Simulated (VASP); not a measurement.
# GaAs (R3m) in VASP: settings compared

GaAs is run at these levels: r2SCAN, HSE06; tasks: single point.

Everything below comes from runs of VASP 6.6.1. Logs are shortened: lines on timing, memory, paths and dates and some standing lists are left out, and cuts for length are marked.

## Step 1: The cell of the first run

It takes space group R3m (No. 160, trigonal). Conventional cell: a = 3.967 Å, b = 3.967 Å, c = 9.858 Å, α = 90.00°, β = 90.00°, γ = 120.00°. Ga (site symmetry 3m) has 4 As at 2.44 to 2.45 Å within 3.2 Å. As (site symmetry 3m) has 4 Ga at 2.44 to 2.45 Å within 3.2 Å.

## Step 2: Single point, r2SCAN (epitaxial 111 strain -1.0%)

The input, POSCAR:

```
GaAs
1.0
    0.0273834546      2.8321376990      2.8321376990
    2.8321376990      0.0273834546      2.8321376990
    2.8321376990      2.8321376990      0.0273834546
Ga As
1 1
Direct
    0.0006454996      0.0006454996      0.0006454996
    0.2493545004      0.2493545004      0.2493545004
```

The input, INCAR.step1:

```
PREC = Accurate
ENCUT = 520
ISMEAR = 0
SIGMA = 0.01
LREAL = F
LASPH = T
NELM = 80
NBANDS = 16
GGA = PE
ALGO = Normal
EDIFF = 1E-4
LWAVE = T
LCHARG = F
```

The input, INCAR.step2:

```
PREC = Accurate
ENCUT = 520
EDIFF = 1E-7
ISMEAR = 0
SIGMA = 0.01
LREAL = F
LASPH = T
NELM = 80
ALGO = Normal
ISIF = 2
LWAVE = F
LCHARG = F
METAGGA = R2SCAN
LMIXTAU = T
NBANDS = 16
ISTART = 1
```

The input, KPOINTS:

```
regular mesh
0
Gamma
  8 8 8
```

Potentials or basis: VASP PAW PBE potentials, release 64 (Ga_d, As).

Run with:

```bash
cat potpaw_PBE.64/Ga_d/POTCAR potpaw_PBE.64/As/POTCAR > POTCAR
cp INCAR.step1 INCAR
mpirun -np 1 vasp_std > vasp.out
cp INCAR.step2 INCAR
mpirun -np 1 vasp_std > vasp.out
```

OUTCAR:

```text
PREC = Accurate
   ENCUT = 520
   EDIFF = 1E-7
   ISMEAR = 0
   LREAL = F
   LASPH = T
   NELM = 80
   ISIF = 2
   METAGGA = R2SCAN
   ISTART = 1

 ion  position               nearest neighbor table
   1  0.001  0.001  0.001-   2 2.44   2 2.44   2 2.44   2 2.45
   2  0.249  0.249  0.249-   1 2.44   1 2.44   1 2.44   1 2.45

  LATTYP: Found a trigonal (rhomboedric) cell.
 ALAT       =     4.0053411522
 COS(alpha) =     0.5096450064

  Lattice vectors:

 A1 = (   0.0273834546,   2.8321376990,   2.8321376990)
 A2 = (   2.8321376990,   0.0273834546,   2.8321376990)
 A3 = (   2.8321376990,   2.8321376990,   0.0273834546)

Analysis of symmetry for initial positions (statically):
=====================================================================
 Subroutine PRICEL returns:
 Original cell was already a primitive cell.

 Routine SETGRP: Setting up the symmetry group for a
 trigonal (rhombohedral) supercell.

 Subroutine GETGRP returns: Found  6 space group operations
 (whereof  6 operations were pure point group operations)
 out of a pool of 12 trial point group operations.

The static configuration has the point symmetry C_3v.

Analysis of symmetry for dynamics (positions and initial velocities):
=====================================================================
 Subroutine PRICEL returns:
 Original cell was already a primitive cell.

 Routine SETGRP: Setting up the symmetry group for a
 trigonal (rhombohedral) supercell.

 Subroutine GETGRP returns: Found  6 space group operations
 (whereof  6 operations were pure point group operations)
 out of a pool of 12 trial point group operations.

The dynamic configuration has the point symmetry C_3v.

 Subroutine INISYM returns: Found  6 space group operations
 (whereof  6 operations are pure point group operations),
 and found     1 'primitive' translations

----------------------------------------------------------------------------------------

                                     Primitive cell

  volume of cell :      44.7743

  direct lattice vectors                    reciprocal lattice vectors
     0.027383455  2.832137699  2.832137699    -0.179126417  0.177411060  0.177411060
     2.832137699  0.027383455  2.832137699     0.177411060 -0.179126417  0.177411060
     2.832137699  2.832137699  0.027383455     0.177411060  0.177411060 -0.179126417

  length of vectors
     4.005341152  4.005341152  4.005341152     0.308278513  0.308278513  0.308278513

  position of ions in fractional coordinates (direct lattice)
     0.000645500  0.000645500  0.000645500
     0.249354500  0.249354500  0.249354500

  ion indices of the primitive-cell ions
   primitive index   ion index
                 1           1
                 2           2

----------------------------------------------------------------------------------------

 KPOINTS: regular mesh

Automatic generation of k-mesh.
 Grid dimensions read from file:
 generate k-points for:    8    8    8

 Generating k-lattice:

  Cartesian coordinates                     Fractional coordinates (reciprocal lattice)
    -0.022390802  0.022176382  0.022176382     0.125000000  0.000000000 -0.000000000
     0.022176382 -0.022390802  0.022176382     0.000000000  0.125000000 -0.000000000
     0.022176382  0.022176382 -0.022390802     0.000000000  0.000000000  0.125000000

  Length of vectors
     0.038534814  0.038534814  0.038534814

  Shift w.r.t. Gamma in fractional coordinates (k-lattice)
     0.000000000  0.000000000  0.000000000

 Subroutine IBZKPT returns following result:
 ===========================================

 Found     65 irreducible k-points:

 Following reciprocal coordinates:
            Coordinates               Weight
  0.000000  0.000000  0.000000      1.000000
  0.125000  0.000000 -0.000000      6.000000
  0.250000  0.000000 -0.000000      6.000000
  0.375000  0.000000 -0.000000      6.000000
  0.500000  0.000000 -0.000000      3.000000
  0.125000  0.125000 -0.000000      6.000000
[... 16 lines left out ...]
  0.250000  0.125000  0.125000      6.000000
  0.375000  0.125000  0.125000      6.000000
 [... further k-points ...]
   k-points           NKPTS =     65   k-points in BZ     NKDIM =     65   number of bands    NBANDS=     16
   number of dos      NEDOS =    301   number of ions     NIONS =      2
   total plane-waves  NPLWV =  27000
   dimension x,y,z NGX =    30 NGY =   30 NGZ =   30
   dimension x,y,z NGXF=    60 NGYF=   60 NGZF=   60
   ions per type =               1   1
   NGX,Y,Z   is equivalent  to a cutoff of  12.45, 12.45, 12.45 a.u.
   NGXF,Y,Z  is equivalent  to a cutoff of  24.90, 24.90, 24.90 a.u.
 SYSTEM =  unknown system
   PREC   = accura    normal or accurate (medium, high low for compatibility)
   ISTART =      1    job   : 0-new  1-cont  2-samecut
   ICHARG =      0    charge: 1-file 2-atom 10-const
   ISPIN  =      1    spin polarized calculation?
   LNONCOLLINEAR =      F non collinear calculations
   LSORBIT =      F    spin-orbit coupling
   LASPH  =      T    aspherical Exc in radial PAW
   ENCUT  =  520.0 eV  38.22 Ry    6.18 a.u.   7.45  7.45  7.45*2*pi/ulx,y,z
   NELM   =     80;   NELMIN=  2; NELMDL=  0     # of ELM steps
   EDIFF  = 0.1E-06   stopping-criterion for ELM
   LREAL  =      F    real-space projection
   EDIFFG = 0.1E-05   stopping-criterion for IOM
   NSW    =      0    number of steps for IOM
   IBRION =     -1    ionic relax: 0-MD 1-quasi-New 2-CG
   NFREE  =      0    steps in history (QN), initial steepest desc. (CG)
   ISIF   =      2    stress and relaxation
   ISYM   =      2    0-nonsym 1-usesym 2-fastsym
   POTIM  = 0.5000    time-step for ionic-motion
   TEBEG  =    0.0;   TEEND  =   0.0 temperature during run
   PSTRESS=    0.0 pullay stress
   NELECT =      18.0000    total number of electrons
   NUPDOWN=      -1.0000    fix difference up-down
   EMIN   =  10.00;   EMAX   =-10.00  energy-range for DOS
   EFERMI =   0.00;   METHOD = LEGACY
   ISMEAR =     0;   SIGMA  =   0.01  broadening in eV -4-tet -1-fermi 0-gaus
   EFERMI_NEDOS =   21; number of points for ismear=-14 and -15
   IALGO  =     38    algorithm
   IMIX   =      4    mixing-type and parameters
     AMIX     =   0.40;   BMIX     =  1.00
     AMIX_MAG =   1.60;   BMIX_MAG =  1.00
  volume/ion in A,a.u.               =      22.39       151.08
  Fermi-wavevector in a.u.,A,eV,Ry     =   1.208248  2.283258 19.862653  1.459864
  Thomas-Fermi vector in A             =   2.343862
   LORBIT       =      0    0 simple, 1 ext, 2 COOP (PROOUT), +10 PAW based schemes
   METAGGA = R2SCAN    functional components
   LHFCALC =     F    Hartree Fock is set to
   AEXX    =    0.0000 exact exchange contribution
   IVDW    =     0    specifies the selected vdW correction
   LEPSILON=     F    determine dielectric tensor
   LRPA    =     F    only Hartree local field effects (RPA)
 non-spin polarized calculation
 Gauss-broadening in eV      SIGMA  =   0.01
  energy-cutoff  :      520.00
  volume of cell :       44.77
 maximum number of plane-waves:      1243
 NGX is ok and might be reduce to    30
   NGX = 15   NGY = 15   NGZ = 15

 number of electron      18.0000003 magnetization

 Free energy of the ion-electron system (eV)
  ---------------------------------------------------
  ext. energy  EPLUGINS =         0.00000000
  ---------------------------------------------------
  free energy    TOTEN  =       -27.04772647 eV

  energy without entropy =      -27.04772647  energy(sigma->0) =      -27.04772647

 E-fermi :   3.9077     XC(G=0): -10.2988

 val. band max:        3.8053565003   @ k =   0.0000   0.0000   0.0000
 cond. band min:       4.8262396912   @ k =   0.0000   0.0000   0.0000
 fundamental gap:      1.0208831909
 Fermi energy:         3.9076684682

 k-point     1 :       0.0000    0.0000    0.0000
  band No.  band energies     occupation
      1     -11.4867      2.00000
      2     -11.4867      2.00000
      3     -11.4862      2.00000
      4     -11.3946      2.00000
      5     -11.3946      2.00000
      6      -9.5125      2.00000
[... 8 lines left out ...]
     15      14.4192      0.00000
     16      14.4192      0.00000

 k-point     2 :       0.1250    0.0000   -0.0000
  band No.  band energies     occupation
      1     -11.5031      2.00000
      2     -11.4828      2.00000
      3     -11.4822      2.00000
      4     -11.3949      2.00000
      5     -11.3947      2.00000
      6      -9.3156      2.00000
[... 8 lines left out ...]
     15      13.5285      0.00000
     16      13.5931      0.00000

 k-point     3 :       0.2500    0.0000   -0.0000
  band No.  band energies     occupation
      1     -11.5381      2.00000
      2     -11.4741      2.00000
      3     -11.4734      2.00000
      4     -11.3946      2.00000
      5     -11.3938      2.00000
      6      -8.7670      2.00000
[... 8 lines left out ...]
     15      13.3833      0.00000
     16      13.4054      0.00000

 k-point     4 :       0.3750    0.0000   -0.0000
  band No.  band energies     occupation
      1     -11.5684      2.00000
      2     -11.4671      2.00000
      3     -11.4663      2.00000
      4     -11.3927      2.00000
      5     -11.3912      2.00000
      6      -8.0320      2.00000
[... 8 lines left out ...]
     15      14.4768      0.00000
     16      14.7066      0.00000

 k-point     5 :       0.5000    0.0000   -0.0000
  band No.  band energies     occupation
      1     -11.5800      2.00000
      2     -11.4648      2.00000
      3     -11.4639      2.00000
      4     -11.3913      2.00000
      5     -11.3895      2.00000
      6      -7.6110      2.00000
[... 8 lines left out ...]
     15      16.2161      0.00000
     16      16.5571      0.00000

 k-point     6 :       0.1250    0.1250   -0.0000
  band No.  band energies     occupation
      1     -11.5115      2.00000
      2     -11.4792      2.00000
      3     -11.4786      2.00000
      4     -11.3978      2.00000
      5     -11.3925      2.00000
      6      -9.2524      2.00000
[... 8 lines left out ...]
     15      13.3672      0.00000
     16      14.6844      0.00000

 k-point     7 :       0.2500    0.1250   -0.0000
  band No.  band energies     occupation
      1     -11.5389      2.00000
      2     -11.4720      2.00000
      3     -11.4695      2.00000
      4     -11.4003      2.00000
      5     -11.3907      2.00000
      6      -8.8218      2.00000
[... 8 lines left out ...]
     15      14.4996      0.00000
     16      14.6096      0.00000

 k-point     8 :       0.3750    0.1250   -0.0000
  band No.  band energies     occupation
      1     -11.5668      2.00000
      2     -11.4657      2.00000
      3     -11.4616      2.00000
      4     -11.3992      2.00000
      5     -11.3893      2.00000
      6      -8.1323      2.00000
[... 8 lines left out ...]
     15      14.6114      0.00000
     16      15.3883      0.00000

 k-point     9 :       0.5000    0.1250   -0.0000
  band No.  band energies     occupation
      1     -11.5821      2.00000
      2     -11.4624      2.00000
      3     -11.4587      2.00000
      4     -11.3950      2.00000
      5     -11.3898      2.00000
      6      -7.5356      2.00000
[... 8 lines left out ...]
     15      15.8688      0.00000
     16      16.3362      0.00000
[... 172 lines left out ...]
 k-point    19 :       0.5000    0.3750   -0.0000
  band No.  band energies     occupation
      1     -11.6058      2.00000
      2     -11.4400      2.00000
      3     -11.4353      2.00000
      4     -11.4174      2.00000
      5     -11.3827      2.00000
      6      -7.0091      2.00000
[... 8 lines left out ...]
     15      16.8944      0.00000
     16      17.5109      0.00000

 k-point    20 :      -0.3750    0.3750    0.0000
  band No.  band energies     occupation
      1     -11.6011      2.00000
      2     -11.4473      2.00000
      3     -11.4387      2.00000
      4     -11.4096      2.00000
      5     -11.3873      2.00000
      6      -6.8684      2.00000
[... 8 lines left out ...]
     15      14.8838      0.00000
     16      18.9515      0.00000

 k-point    21 :       0.5000    0.5000   -0.0000
  band No.  band energies     occupation
      1     -11.6124      2.00000
      2     -11.4331      2.00000
      3     -11.4312      2.00000
      4     -11.4226      2.00000
      5     -11.3803      2.00000
      6      -6.8429      2.00000
[... 8 lines left out ...]
     15      17.7405      0.00000
     16      17.7707      0.00000

 k-point    22 :       0.1250    0.1250    0.1250
  band No.  band energies     occupation
      1     -11.5015      2.00000
      2     -11.4830      2.00000
      3     -11.4830      2.00000
      4     -11.3948      2.00000
      5     -11.3948      2.00000
      6      -9.3224      2.00000
[... 8 lines left out ...]
     15      13.6084      0.00000
     16      13.6084      0.00000

 k-point    23 :       0.2500    0.1250    0.1250
  band No.  band energies     occupation
      1     -11.5241      2.00000
      2     -11.4785      2.00000
      3     -11.4744      2.00000
      4     -11.3968      2.00000
      5     -11.3933      2.00000
      6      -9.0116      2.00000
[... 8 lines left out ...]
     15      13.5707      0.00000
     16      14.1931      0.00000

 k-point    24 :       0.3750    0.1250    0.1250
  band No.  band energies     occupation
      1     -11.5551      2.00000
      2     -11.4693      2.00000
      3     -11.4661      2.00000
      4     -11.3964      2.00000
      5     -11.3926      2.00000
      6      -8.3897      2.00000
[... 8 lines left out ...]
     15      14.0931      0.00000
     16      15.4411      0.00000

 [... further k-points ...]

------------------------ aborting loop because EDIFF is reached ----------------------------------------

  FORCE on cell =-STRESS in cart. coord.  units (eV):
  Direction    XX          YY          ZZ          XY          YZ          ZX
  --------------------------------------------------------------------------------------
  -------------------------------------------------------------------------------------
  Total        0.3638836      0.3638836      0.3638836     -0.1715712     -0.1715712     -0.1715712
  in kB       13.0210058     13.0210058     13.0210058     -6.1394071     -6.1394071     -6.1394071
  external PRESSURE =      13.0210058 kB  Pullay stress =       0.0000000 kB

 VOLUME and BASIS-vectors are now :
 -----------------------------------------------------------------------------
  energy-cutoff  :      520.00
  volume of cell :       44.77
      direct lattice vectors                 reciprocal lattice vectors
     0.027383455  2.832137699  2.832137699    -0.179126417  0.177411060  0.177411060
     2.832137699  0.027383455  2.832137699     0.177411060 -0.179126417  0.177411060
     2.832137699  2.832137699  0.027383455     0.177411060  0.177411060 -0.179126417

 POSITION                                       TOTAL-FORCE (eV/Angst)
 -----------------------------------------------------------------------------------
      0.00367      0.00367      0.00367        -0.001637     -0.001637     -0.001637
      1.41924      1.41924      1.41924         0.001637      0.001637      0.001637
 -----------------------------------------------------------------------------------
    total drift:                               -0.004189     -0.004189     -0.004189

  FREE ENERGIE OF THE ION-ELECTRON SYSTEM (eV)
  ---------------------------------------------------
  free  energy   TOTEN  =       -27.0477264687 eV

  energy  without entropy=      -27.0477264687  energy(sigma->0) =      -27.04772647
```

Run time: 2.5 min. Hardware: 1 thread of Intel Xeon Platinum 8375C at 2.90GHz (Ice Lake), shared host; peak memory 0.2 GiB.

What came out:

```yaml
Free_energy: -27.0477 eV
Pressure: 1.3 GPa
Band_gap_on_the_k_mesh: 1.02 eV
```

Forces on the atoms (eV/Å):
```
Ga  -0.002 -0.002 -0.002
As   0.002  0.002  0.002
```

Caveat: the cell differs from its parent crystal (epitaxial 111 strain -1.0%); the PAW data sets were made with another functional, which shifts forces and pressure a little. A k mesh can miss the band edges.

[end of part 1 of 3]
